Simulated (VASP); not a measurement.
# LiHS (Amm2) in VASP: single point with PBEsol

Aim: the single point of LiHS with PBEsol.

All numbers are computed with VASP 6.6.1; they aren't measurements. Logs are shortened: lines on timing, memory, paths and dates and some standing lists are left out, and cuts for length are marked.

### Step 1. The cell of the first run

It takes space group Amm2 (No. 38, orthorhombic). The conventional cell has a = 2.802 Å, b = 5.209 Å, c = 5.288 Å, α = 90.00°, β = 90.00°, γ = 90.00°. Li (site symmetry mm2) has 4 H at 2.48 to 2.81 Å and 2 Li at 2.80 Å and 8 S at 2.93 to 3.05 Å within 3.3 Å. Within 1.9 Å of H (site symmetry mm2) lie 2 S at 1.42 Å. Within 1.9 Å of S (site symmetry mm2) lie 2 H at 1.42 Å.

### Step 2. Single point, PBEsol (Rb replaced by Li, lengths x 0.845, strained)

The input, INCAR:

```
SYSTEM = LiHS
ALGO     = Fast           ! electronic algorithm
EDIFF    = 1E-7           ! SCF threshold, eV
ENCUT    = 520            ! plane-wave cutoff, eV
GGA      = PS             ! functional
ISIF     = 2              ! what is computed and relaxed
ISMEAR   = 0              ! smearing method
LASPH    = .True.         ! aspherical terms in the spheres
LCHARG   = .True.         ! write CHGCAR
LELF     = .True.         ! ELF
LREAL    = .False.        ! projectors in reciprocal space
LVHAR    = .True.       
LWAVE    = .False.        ! write WAVECAR
NBANDS   = 12             ! bands
NELM     = 100            ! most SCF steps
PREC     = Accurate       ! precision mode
SIGMA    = 0.1            ! smearing width, eV
```

The input, KPOINTS:

```
k-points
0
Gamma
  16 12 12
  0 0 0
```

The input, POSCAR:

```
LiHS
1.0
    2.8017689866      0.0000000000      0.0000000000
    0.0000000000      2.6046470968      2.6438582368
    0.0000000000     -2.6046470968      2.6438582368
Li H S
1 1 1
Direct
    0.0000000000      0.6285478800      0.6285478800
    0.0000000000      0.0979072900      0.0979072900
    0.5000000000      0.1415448300      0.1415448300
```

Potentials or basis: VASP PAW PBE potentials, release 64 (Li_sv, H, S).

On the command line:

```
cat potpaw_PBE.64/Li_sv/POTCAR potpaw_PBE.64/H/POTCAR potpaw_PBE.64/S/POTCAR > POTCAR
mpirun -np 1 vasp_std > vasp.out
```

OUTCAR:

```text
SYSTEM = LiHS
   EDIFF = 1E-7
   ENCUT = 520
   GGA = PS
   ISIF = 2
   ISMEAR = 0
   LASPH = .True.
   LREAL = .False.
   NELM = 100
   PREC = Accurate

 ion  position               nearest neighbor table
   1  0.000  0.629  0.629-
   2  0.000  0.098  0.098-   3 1.42   3 1.42
   3  0.500  0.142  0.142-   2 1.42   2 1.42

  LATTYP: Found a base centered orthorhombic cell.
 ALAT       =     5.2092941936
 B/A-ratio  =     1.0150543005
 C/A-ratio  =     0.5378404218

  Lattice vectors:

 A1 = (   0.0000000000,   2.6046470968,  -2.6438582368)
 A2 = (   0.0000000000,   2.6046470968,   2.6438582368)
 A3 = (   2.8017689866,   0.0000000000,   0.0000000000)

Analysis of symmetry for initial positions (statically):
=====================================================================
 Subroutine PRICEL returns:
 Original cell was already a primitive cell.

 Routine SETGRP: Setting up the symmetry group for a
 base centered orthorhombic supercell.

 Subroutine GETGRP returns: Found  4 space group operations
 (whereof  4 operations were pure point group operations)
 out of a pool of  8 trial point group operations.

The static configuration has the point symmetry C_2v.

Analysis of symmetry for dynamics (positions and initial velocities):
=====================================================================
 Subroutine PRICEL returns:
 Original cell was already a primitive cell.

 Routine SETGRP: Setting up the symmetry group for a
 base centered orthorhombic supercell.

 Subroutine GETGRP returns: Found  4 space group operations
 (whereof  4 operations were pure point group operations)
 out of a pool of  8 trial point group operations.

The dynamic configuration has the point symmetry C_2v.

 Subroutine INISYM returns: Found  4 space group operations
 (whereof  4 operations are pure point group operations),
 and found     1 'primitive' translations

----------------------------------------------------------------------------------------

                                     Primitive cell

  volume of cell :      38.5877

  direct lattice vectors                    reciprocal lattice vectors
     2.801768987  0.000000000  0.000000000     0.356917364  0.000000000  0.000000000
     0.000000000  2.604647097  2.643858237     0.000000000  0.191964585  0.189117553
     0.000000000 -2.604647097  2.643858237     0.000000000 -0.191964585  0.189117553

  length of vectors
     2.801768987  3.711357282  3.711357282     0.356917364  0.269473284  0.269473284

[... 94 lines left out ...]
   NUPDOWN=      -1.0000    fix difference up-down
   EMIN   =  10.00;   EMAX   =-10.00  energy-range for DOS
   EFERMI =   0.00;   METHOD = LEGACY
   ISMEAR =     0;   SIGMA  =   0.10  broadening in eV -4-tet -1-fermi 0-gaus
   EFERMI_NEDOS =   21; number of points for ismear=-14 and -15
   IALGO  =     68    algorithm
   IMIX   =      4    mixing-type and parameters
     AMIX     =   0.40;   BMIX     =  1.00
     AMIX_MAG =   1.60;   BMIX_MAG =  1.00
  volume/ion in A,a.u.               =      12.86        86.80
  Fermi-wavevector in a.u.,A,eV,Ry     =   1.043739  1.972380 14.822052  1.089390
  Thomas-Fermi vector in A             =   2.178461
   LORBIT       =      0    0 simple, 1 ext, 2 COOP (PROOUT), +10 PAW based schemes
   GGA     = PS    functional components
   LHFCALC =     F    Hartree Fock is set to
   AEXX    =    0.0000 exact exchange contribution
   IVDW    =     0    specifies the selected vdW correction
   LEPSILON=     F    determine dielectric tensor
   LRPA    =     F    only Hartree local field effects (RPA)
 non-spin polarized calculation
 RMM-DIIS sequential band-by-band and
 Gauss-broadening in eV      SIGMA  =   0.10
  energy-cutoff  :      520.00
  volume of cell :       38.59
 maximum number of plane-waves:      1056
 NGX is ok and might be reduce to    24
   NGX = 11   NGY = 13   NGZ = 13

 number of electron      10.0000003 magnetization

 Free energy of the ion-electron system (eV)
  ---------------------------------------------------
  ext. energy  EPLUGINS =         0.00000000
  ---------------------------------------------------
  free energy    TOTEN  =       -10.21461008 eV

  energy without entropy =      -10.21393498  energy(sigma->0) =      -10.21427253

 E-fermi :   4.1199     XC(G=0):  -8.7910

 val. band max:        4.0855460809   @ k =   0.0000   0.5000   0.5000
 cond. band min:       4.1569359865   @ k =   0.0000   0.0833   0.0833
 fundamental gap:      0.0713899056
 Fermi energy:         4.1199120966

 k-point     1 :       0.0000    0.0000    0.0000
  band No.  band energies     occupation
      1     -43.1889      2.00000
      2     -12.1522      2.00000
      3       0.5766      2.00000
      4       0.8680      2.00000
      5       3.7521      2.00000
      6       3.7869      2.00000
      7       7.3606      0.00000
      8       8.2024      0.00000
      9      12.5768      0.00000
     10      12.8935      0.00000
     11      14.7163      0.00000
     12      17.3344      0.00000
[... 331 lines left out ...]
 k-point    24 :       0.3125    0.1667    0.0000
  band No.  band energies     occupation
      1     -43.1780      2.00000
      2     -10.3968      2.00000
      3      -3.8805      2.00000
      4       1.1697      2.00000
      5       2.1134      2.00000
      6       6.3820      0.00000
      7       9.4044      0.00000
      8      10.5433      0.00000
      9      10.8141      0.00000
     10      12.0089      0.00000
     11      13.8148      0.00000
     12      15.7361      0.00000

 [... further k-points ...]

------------------------ aborting loop because EDIFF is reached ----------------------------------------

  FORCE on cell =-STRESS in cart. coord.  units (eV):
  Direction    XX          YY          ZZ          XY          YZ          ZX
  --------------------------------------------------------------------------------------
  -------------------------------------------------------------------------------------
  Total       11.6654137     -1.3926502     -0.9753406      0.0000000      0.0000000      0.0000000
  in kB      484.3522886    -57.8233492    -40.4965033      0.0000000      0.0000000      0.0000000
  external PRESSURE =     128.6774787 kB  Pullay stress =       0.0000000 kB

 VOLUME and BASIS-vectors are now :
 -----------------------------------------------------------------------------
  energy-cutoff  :      520.00
  volume of cell :       38.59
      direct lattice vectors                 reciprocal lattice vectors
     2.801768987  0.000000000  0.000000000     0.356917364  0.000000000  0.000000000
     0.000000000  2.604647097  2.643858237     0.000000000  0.191964585  0.189117553
     0.000000000 -2.604647097  2.643858237     0.000000000 -0.191964585  0.189117553

 POSITION                                       TOTAL-FORCE (eV/Angst)
 -----------------------------------------------------------------------------------
      0.00000      0.00000      3.32358         0.000000      0.000000     -0.093247
      0.00000      0.00000      0.51771         0.000000      0.000000     -0.808806
      1.40088      0.00000      0.74845         0.000000      0.000000      0.902054
 -----------------------------------------------------------------------------------
    total drift:                               -0.000000     -0.000000      0.000435

  FREE ENERGIE OF THE ION-ELECTRON SYSTEM (eV)
  ---------------------------------------------------
  free  energy   TOTEN  =       -10.2146100836 eV

  energy  without entropy=      -10.2139349782  energy(sigma->0) =      -10.21427253
```

It took 78 s on 1 thread of Intel Xeon 6975P-C (Granite Rapids), shared host; peak memory 0.28 GiB.

What came out:

* Free energy: -10.2146 eV
* Largest force: 0.902 eV/Å
* Band gap on the k mesh: zero (bands 5 and 6 overlap by 0.30 eV)

Forces in eV/Å, atoms in the order of the input:
```
Li   0.000  0.000 -0.093
H    0.000  0.000 -0.809
S    0.000  0.000  0.902
```

Levels at points of the mesh, in eV from the Fermi level:
```tsv
k point	band 1	band 2	band 3	band 4	band 5	band 6	band 7	band 8	band 9	band 10
(0.00, 0.00, 0.00)	-47.31	-16.27	-3.54	-3.25	-0.37	-0.33	3.24	4.08	8.46	8.77
(0.50, 0.00, 0.00)	-47.29	-12.48	-11.27	-1.30	-1.28	2.40	4.58	5.07	5.65	7.70
(0.00, 0.50, 0.00)	-47.31	-16.03	-5.89	-2.90	-0.16	1.12	3.48	4.69	5.84	11.20
(0.50, 0.50, 0.00)	-47.29	-12.14	-11.12	-3.69	-1.01	1.78	5.54	5.81	6.63	7.29
(0.00, 0.50, 0.50)	-47.31	-15.77	-5.57	-5.35	-0.03	1.11	2.35	7.87	8.06	13.32
(0.50, 0.50, 0.50)	-47.29	-11.85	-10.93	-2.90	-2.83	1.60	1.88	2.02	8.29	13.70
```

Caveat: the cell differs from its parent crystal (Rb replaced by Li, lengths x 0.845, strained); the cutoff is under 1.25 times the usual one of these potentials, so pressure, stress and relaxed cells hold a basis-set (Pulay) error; the PAW data sets were made with another functional, which shifts forces and pressure a little.
